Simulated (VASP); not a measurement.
Wanted: the native input for a VASP 6.6.1 run.

```yaml
Task: single point
Functional: PBE
Potentials_or_basis: VASP PAW PBE potentials, release 64 (Sr_sv, O, Ti_sv)
Cutoff: 600 eV
k_mesh: 4 × 4 × 6
Occupations: gaussian, width 0.1 eV
Spin: no spin polarisation
Dipole_correction: no
Further_INCAR_settings: ALGO = Normal; EDIFF = 1e-06; NBANDS = 28
```

The structure of SrTiO3 lies in POSCAR:

```
SrTiO3
1.0
    4.0740339112      0.0000000000      0.0000000000
    0.0000000000      4.0740339112      0.0000000000
    0.0000000000      0.0000000000      3.8298533487
Sr O Ti
1 3 1
Direct
    0.0000000000      0.0000000000      0.0000000000
    0.5000000000      0.5000000000      0.0000000000
    0.0000000000      0.5000000000      0.5000000000
    0.5000000000      0.0000000000      0.5000000000
    0.5000000000      0.5000000000      0.5000000000
```

These files were run (other wordings do the same):

INCAR

```
SYSTEM = SrTiO3
ALGO = Normal ; EDIFF = 1E-6
ENCUT = 600 ; GGA = PE
GGA_COMPAT = .FALSE. ; ISIF = 2
ISMEAR = 0 ; LASPH = .TRUE.
LCHARG = .TRUE. ; LELF = .TRUE.
LREAL = .FALSE. ; LVHAR = .TRUE.
LWAVE = .FALSE. ; NBANDS = 28
NELM = 120 ; PREC = Accurate
SIGMA = 0.1
```

KPOINTS

```
k-points
0
G
  4 4 6
  0 0 0
```

Potentials or basis: VASP PAW PBE potentials, release 64 (Sr_sv, O, Ti_sv).

The run is started by

```bash
$ cat potpaw_PBE.64/Sr_sv/POTCAR potpaw_PBE.64/O/POTCAR potpaw_PBE.64/Ti_sv/POTCAR > POTCAR
$ mpirun -np 1 vasp_std > vasp.out
```

It gave:

```
Pressure               : -5.1 GPa
Band gap on the k mesh : 1.65 eV (least direct gap 2.02 eV)
```

Caveat: the stress differs along the axes, from -9 to 3 GPa.

Run time: 95 s on 1 thread of Intel Xeon 8259CL, on a shared host, peak memory 0.23 GiB.
